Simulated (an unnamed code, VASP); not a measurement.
**Two plane-wave programs on Ba2C3**

```
Ba C
1.0
     1.80523    1.04225    8.17951
    -1.80523    1.04225    8.17951
     0.00000   -2.08449    8.17951
Ba C
2 3
Direct
  0.41182 0.41182 0.41182
  0.58818 0.58818 0.58818
  0.00000 0.00000 0.00000
  0.15871 0.15871 0.15871
  0.84129 0.84129 0.84129
```

Alike in both runs: functional PBE; k mesh 6 × 6 × 6; occupations gaussian, width 0.1 eV; collinear spin.

The unnamed code relaxed the structure, and its values are those at the end. VASP's run is a single point on that final structure, the one shown.

|  | VASP | unnamed code |
| --- | --- | --- |
| version | VASP 6.6.1 | unnamed code |
| potentials or method | VASP PAW PBE potentials, release 64 (Ba_sv, C) | scalar-relativistic, plane waves, PAW |
| plane-wave cutoff (eV) | 520 | 420 |
| valence electrons in the cell | 32 | 32 |

|  | VASP | unnamed code | unnamed code less VASP |
| --- | --- | --- | --- |
| gap on the k mesh at the Fermi level (eV) | none | none | - |
| pressure (GPa) | 1.8 | 0.0 | -1.86 |
| rms of the force components (eV/Å) | 0.038 | 0.005 | -0.0336 |
| net moment per atom (μB) | 0.40 | 0.40 | +0.002 |
| size of the moment on the site where the two differ most (μB) | 0.79 | 1.42 | +0.631 |

Site moments also hang on the region over which each program counts them. A gap of «none» marks a metal or a gap that the smearing closes.

Neither program's run includes spin-orbit coupling.

Time and hardware:

|  | unnamed code | VASP |
| --- | --- | --- |
| wall time | 273 s | not given |
| run on | 1 thread | 1 core |
| processor | Arm Neoverse V1 | AMD EPYC 9R45 (Zen 5) |
| launch command | `dft run input.yaml --threads 1 --pin off --max-ram 2560MiB --backend cpu --events-out ev --progress --plain --runs-dir out` | `mpirun -np 1 vasp_std > vasp.out` |

Each time is that of a single run on a host shared with other jobs, which can slow it. The unnamed code's time covers its whole relaxation, of 18 steps. The unnamed code was a development build. These times show the scale of the cost.
